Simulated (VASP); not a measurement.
# Fe (Im-3m) in VASP: single point with PBE

Aim: the single point of Fe with PBE.

All numbers are computed with VASP 6.6.1; they aren't measurements. Logs are shortened: lines on timing, memory, paths and dates and some standing lists are left out, and cuts for length are marked.

### Step 1. The cell of the first run

Symmetry: Im-3m, No. 229, cubic system. Conventional cell: a = 2.831 Å, b = 2.831 Å, c = 2.831 Å, α = 90.00°, β = 90.00°, γ = 90.00°. Fe (site symmetry m-3m) has 14 Fe at 2.45 to 2.83 Å within 3.2 Å.

### Step 2. Single point, PBE, collinear spin, ferromagnetic start

The input, INCAR:

```
ALGO     = Normal         # electronic algorithm
EDIFF    = 1E-6           # SCF threshold, eV
ENCUT    = 600            # plane-wave cutoff, eV
GGA      = PE             # functional
GGA_COMPAT= F            
ISIF     = 2              # what is computed and relaxed
ISMEAR   = -1             # smearing method
ISPIN    = 2              # spin polarisation
LASPH    = T              # aspherical terms in the spheres
LCHARG   = F              # write CHGCAR
LMAXMIX  = 4              # l up to which the mixer works
LORBIT   = 11             # projections on sites
LREAL    = F              # projectors in reciprocal space
LWAVE    = F              # write WAVECAR
MAGMOM   = 2.44           # initial moments
NBANDS   = 14             # bands
NELM     = 200            # most SCF steps
PREC     = Accurate       # precision mode
SIGMA    = 0.05           # smearing width, eV
```

The input, KPOINTS:

```
k-points
0
Gamma
  28 28 28
```

The input, POSCAR:

```
Fe
1.0
   -1.4157242784      1.4157242784      1.4157242784
    1.4157242784     -1.4157242784      1.4157242784
    1.4157242784      1.4157242784     -1.4157242784
Fe
1
Direct
    0.0000000000      0.0000000000      0.0000000000
```

Potentials or basis: VASP PAW PBE potentials, release 64 (Fe).

Run with:

```
$ cat potpaw_PBE.64/Fe/POTCAR > POTCAR
$ mpirun -np 1 vasp_std > vasp.out
```

OUTCAR:

```text
EDIFF = 1E-6
   ENCUT = 600
   GGA = PE
   ISIF = 2
   ISMEAR = -1
   ISPIN = 2
   LASPH = T
   LORBIT = 11
   LREAL = F
   NELM = 200
   PREC = Accurate

 ion  position               nearest neighbor table
   1  0.000  0.000  0.000-

  LATTYP: Found a body centered cubic cell.
 ALAT       =     2.8314485568

  Lattice vectors:

 A1 = (  -1.4157242784,   1.4157242784,   1.4157242784)
 A2 = (   1.4157242784,  -1.4157242784,   1.4157242784)
 A3 = (   1.4157242784,   1.4157242784,  -1.4157242784)

Analysis of symmetry for initial positions (statically):
=====================================================================
 Subroutine PRICEL returns:
 Original cell was already a primitive cell.

 Routine SETGRP: Setting up the symmetry group for a
 body centered cubic supercell.

 Subroutine GETGRP returns: Found 48 space group operations
 (whereof 48 operations were pure point group operations)
 out of a pool of 48 trial point group operations.

The static configuration has the point symmetry O_h .

Analysis of symmetry for dynamics (positions and initial velocities):
=====================================================================
 Subroutine PRICEL returns:
 Original cell was already a primitive cell.

 Routine SETGRP: Setting up the symmetry group for a
 body centered cubic supercell.

 Subroutine GETGRP returns: Found 48 space group operations
 (whereof 48 operations were pure point group operations)
 out of a pool of 48 trial point group operations.

The dynamic configuration has the point symmetry O_h .

Analysis of structural, dynamic, and magnetic symmetry:
=====================================================================
 Subroutine PRICEL returns:
 Original cell was already a primitive cell.

 Routine SETGRP: Setting up the symmetry group for a
 body centered cubic supercell.

 Subroutine GETGRP returns: Found 48 space group operations
 (whereof 48 operations were pure point group operations)
 out of a pool of 48 trial point group operations.

The overall configuration has the point symmetry O_h .

 Subroutine INISYM returns: Found 48 space group operations
 (whereof 48 operations are pure point group operations),
 and found     1 'primitive' translations

----------------------------------------------------------------------------------------

                                     Primitive cell

  volume of cell :      11.3500

  direct lattice vectors                    reciprocal lattice vectors
    -1.415724278  1.415724278  1.415724278     0.000000000  0.353176115  0.353176115
     1.415724278 -1.415724278  1.415724278     0.353176115  0.000000000  0.353176115
     1.415724278  1.415724278 -1.415724278     0.353176115  0.353176115  0.000000000

  length of vectors
     2.452106380  2.452106380  2.452106380     0.499466451  0.499466451  0.499466451

  position of ions in fractional coordinates (direct lattice)
     0.000000000  0.000000000  0.000000000

  ion indices of the primitive-cell ions
   primitive index   ion index
                 1           1

----------------------------------------------------------------------------------------

 KPOINTS: k-points

Automatic generation of k-mesh.
 Grid dimensions read from file:
 generate k-points for:   28   28   28

 Generating k-lattice:

  Cartesian coordinates                     Fractional coordinates (reciprocal lattice)
     0.000000000  0.012613433  0.012613433     0.035714286  0.000000000  0.000000000
     0.012613433  0.000000000  0.012613433     0.000000000  0.035714286  0.000000000
     0.012613433  0.012613433  0.000000000     0.000000000  0.000000000  0.035714286

  Length of vectors
     0.017838088  0.017838088  0.017838088

  Shift w.r.t. Gamma in fractional coordinates (k-lattice)
     0.000000000  0.000000000  0.000000000

 Subroutine IBZKPT returns following result:
 ===========================================

 Found    624 irreducible k-points:

 Following reciprocal coordinates:
            Coordinates               Weight
  0.000000  0.000000  0.000000      1.000000
  0.035714  0.000000  0.000000     12.000000
  0.071429  0.000000  0.000000     12.000000
  0.107143  0.000000  0.000000     12.000000
  0.142857  0.000000  0.000000     12.000000
  0.178571  0.000000  0.000000     12.000000
[... 16 lines left out ...]
  0.285714  0.035714  0.000000     48.000000
  0.321429  0.035714  0.000000     48.000000
 [... further k-points ...]
   k-points           NKPTS =    624   k-points in BZ     NKDIM =    624   number of bands    NBANDS=     14
   number of dos      NEDOS =    301   number of ions     NIONS =      1
   total plane-waves  NPLWV =   8000
   dimension x,y,z NGX =    20 NGY =   20 NGZ =   20
   dimension x,y,z NGXF=    40 NGYF=   40 NGZF=   40
   ions per type =               1
   NGX,Y,Z   is equivalent  to a cutoff of  13.56, 13.56, 13.56 a.u.
   NGXF,Y,Z  is equivalent  to a cutoff of  27.12, 27.12, 27.12 a.u.
 SYSTEM =  unknown system
   PREC   = accura    normal or accurate (medium, high low for compatibility)
   ISTART =      0    job   : 0-new  1-cont  2-samecut
   ICHARG =      2    charge: 1-file 2-atom 10-const
   ISPIN  =      2    spin polarized calculation?
   LNONCOLLINEAR =      F non collinear calculations
   LSORBIT =      F    spin-orbit coupling
   LASPH  =      T    aspherical Exc in radial PAW
   ENCUT  =  600.0 eV  44.10 Ry    6.64 a.u.   4.90  4.90  4.90*2*pi/ulx,y,z
   NELM   =    200;   NELMIN=  2; NELMDL= -5     # of ELM steps
   EDIFF  = 0.1E-05   stopping-criterion for ELM
   LREAL  =      F    real-space projection
   EDIFFG = 0.1E-04   stopping-criterion for IOM
   NSW    =      0    number of steps for IOM
   IBRION =     -1    ionic relax: 0-MD 1-quasi-New 2-CG
   NFREE  =      0    steps in history (QN), initial steepest desc. (CG)
   ISIF   =      2    stress and relaxation
   ISYM   =      2    0-nonsym 1-usesym 2-fastsym
   POTIM  = 0.5000    time-step for ionic-motion
   TEBEG  =    0.0;   TEEND  =   0.0 temperature during run
   PSTRESS=    0.0 pullay stress
   NELECT =       8.0000    total number of electrons
   NUPDOWN=      -1.0000    fix difference up-down
   EMIN   =  10.00;   EMAX   =-10.00  energy-range for DOS
   EFERMI =   0.00;   METHOD = LEGACY
   ISMEAR =    -1;   SIGMA  =   0.05  broadening in eV -4-tet -1-fermi 0-gaus
   EFERMI_NEDOS =   21; number of points for ismear=-14 and -15
   IALGO  =     38    algorithm
   IMIX   =      4    mixing-type and parameters
     AMIX     =   0.40;   BMIX     =  1.00
     AMIX_MAG =   1.60;   BMIX_MAG =  1.00
  volume/ion in A,a.u.               =      11.35        76.59
  Fermi-wavevector in a.u.,A,eV,Ry     =   1.456933  2.753204 28.880445  2.122653
  Thomas-Fermi vector in A             =   2.573793
   LORBIT       =     11    0 simple, 1 ext, 2 COOP (PROOUT), +10 PAW based schemes
   GGA     = PE    functional components
   LHFCALC =     F    Hartree Fock is set to
   AEXX    =    0.0000 exact exchange contribution
   IVDW    =     0    specifies the selected vdW correction
   LEPSILON=     F    determine dielectric tensor
   LRPA    =     F    only Hartree local field effects (RPA)
 spin polarized calculation
  energy-cutoff  :      600.00
  volume of cell :       11.35
 maximum number of plane-waves:       391
   NGX =  9   NGY =  9   NGZ =  9

 number of electron       8.0000006 magnetization       2.1861911

 Free energy of the ion-electron system (eV)
  ---------------------------------------------------
  ext. energy  EPLUGINS =         0.00000000
  ---------------------------------------------------
  free energy    TOTEN  =        -8.24627677 eV

  energy without entropy =       -8.23814691  energy(sigma->0) =       -8.24221184

 E-fermi :   5.8342     XC(G=0): -13.1222

 val. band max:        5.8321506683   @ k =  -0.4286  -0.4643   0.2500
 cond. band min:       5.8359398788   @ k =   0.1071   0.0357   0.0000
 fundamental gap:      0.0037892106
 Fermi energy:         5.8342430777

 spin component 1

 k-point     1 :       0.0000    0.0000    0.0000
  band No.  band energies     occupation
      1      -2.6049      1.00000
      2       3.5306      1.00000
      3       3.5306      1.00000
      4       3.5306      1.00000
      5       4.7416      1.00000
      6       4.7416      1.00000
      7      30.8647      0.00000
      8      30.8647      0.00000
      9      30.8647      0.00000
     10      35.9529      0.00000
     11      35.9529      0.00000
     12      38.2621      0.00000
     13      38.2621      0.00000
     14      38.2621      0.00000
[... 375 lines left out ...]
 k-point    24 :       0.3214    0.0357    0.0000
  band No.  band energies     occupation
      1       0.6850      1.00000
      2       2.6906      1.00000
      3       3.8627      1.00000
      4       4.7318      1.00000
      5       4.8999      1.00000
      6       5.5718      0.99478
      7      17.6534      0.00000
      8      25.1949      0.00000
      9      27.4600      0.00000
     10      29.9135      0.00000
     11      33.4352      0.00000
     12      38.7620      0.00000
     13      41.0960      0.00000
     14      48.0482      0.00000

 [... further k-points ...]

 spin component 2

 k-point     1 :       0.0000    0.0000    0.0000
  band No.  band energies     occupation
      1      -2.4381      1.00000
      2       5.4347      0.99966
      3       5.4348      0.99966
      4       5.4349      0.99966
      5       7.4919      0.00000
      6       7.4921      0.00000
      7      30.6133      0.00000
      8      30.6133      0.00000
      9      30.6133      0.00000
     10      36.1509      0.00000
     11      36.1509      0.00000
     12      38.9154      0.00000
     13      38.9154      0.00000
     14      38.9154      0.00000
[... 375 lines left out ...]
 k-point    24 :       0.3214    0.0357    0.0000
  band No.  band energies     occupation
      1       1.3385      1.00000
      2       4.4341      1.00000
      3       5.1396      1.00000
      4       7.2163      0.00000
      5       7.6428      0.00000
      6       7.6873      0.00000
      7      18.5314      0.00000
      8      25.3312      0.00000
      9      28.1031      0.00000
     10      30.2869      0.00000
     11      34.0545      0.00000
     12      39.0062      0.00000
     13      41.3082      0.00000
     14      48.2902      0.00000

 [... further k-points ...]

------------------------ aborting loop because EDIFF is reached ----------------------------------------

  FORCE on cell =-STRESS in cart. coord.  units (eV):
  Direction    XX          YY          ZZ          XY          YZ          ZX
  --------------------------------------------------------------------------------------
  -------------------------------------------------------------------------------------
  Total       -0.0248095     -0.0248095     -0.0248095     -0.0000000     -0.0000000      0.0000000
  in kB       -3.5021324     -3.5021324     -3.5021324     -0.0000000     -0.0000000      0.0000000
  external PRESSURE =      -3.5021324 kB  Pullay stress =       0.0000000 kB

 VOLUME and BASIS-vectors are now :
 -----------------------------------------------------------------------------
  energy-cutoff  :      600.00
  volume of cell :       11.35
      direct lattice vectors                 reciprocal lattice vectors
    -1.415724278  1.415724278  1.415724278     0.000000000  0.353176115  0.353176115
     1.415724278 -1.415724278  1.415724278     0.353176115  0.000000000  0.353176115
     1.415724278  1.415724278 -1.415724278     0.353176115  0.353176115  0.000000000

 POSITION                                       TOTAL-FORCE (eV/Angst)
 -----------------------------------------------------------------------------------
      0.00000      0.00000      0.00000         0.000000      0.000000     -0.000000
 -----------------------------------------------------------------------------------
    total drift:                                0.000000     -0.000000      0.000000

  FREE ENERGIE OF THE ION-ELECTRON SYSTEM (eV)
  ---------------------------------------------------
  free  energy   TOTEN  =        -8.2462767658 eV

  energy  without entropy=       -8.2381469098  energy(sigma->0) =       -8.24221184

 total charge

# of ion       s       p       d       tot
------------------------------------------
    1        0.488   0.542   6.241   7.270

 magnetization (x)

# of ion       s       p       d       tot
------------------------------------------
    1       -0.013  -0.055   2.252   2.184
```

Wall time 2.7 min (1 thread of Oxide Virtual Turin-like, shared host); peak memory 0.25 GiB.

What came out:

* Free energy: -8.2463 eV
* Pressure: -0.4 GPa
* Net moment: 2.19 μB per cell
* Site moments: Fe +2.18 μB
* Valence electrons inside the program's atomic spheres: Fe 7.27

Levels at points of the mesh, in eV from the Fermi level:
Spin up:
| k point | band 2 | band 3 | band 4 | band 5 | band 6 | band 7 | band 8 | band 9 |
| --- | --- | --- | --- | --- | --- | --- | --- | --- |
| (0.00, 0.00, 0.00) | -2.30 | -2.30 | -2.30 | -1.09 | -1.09 | 25.03 | 25.03 | 25.03 |
| (0.50, 0.00, 0.00) | -3.39 | -1.02 | -0.90 | 0.39 | 0.52 | 7.36 | 18.37 | 20.24 |
| (0.50, 0.50, 0.50) | -4.85 | 0.12 | 0.12 | 0.12 | 9.94 | 9.94 | 9.94 | 15.66 |
Spin down:
| k point | band 1 | band 2 | band 3 | band 4 | band 5 | band 6 | band 7 |
| --- | --- | --- | --- | --- | --- | --- | --- |
| (0.00, 0.00, 0.00) | -8.27 | -0.40 | -0.40 | -0.40 | 1.66 | 1.66 | 24.78 |
| (0.50, 0.00, 0.00) | -3.65 | -1.68 | 0.63 | 1.51 | 1.91 | 2.60 | 8.73 |
| (0.50, 0.50, 0.50) | -3.03 | -3.03 | 2.30 | 2.30 | 2.30 | 10.21 | 10.21 |
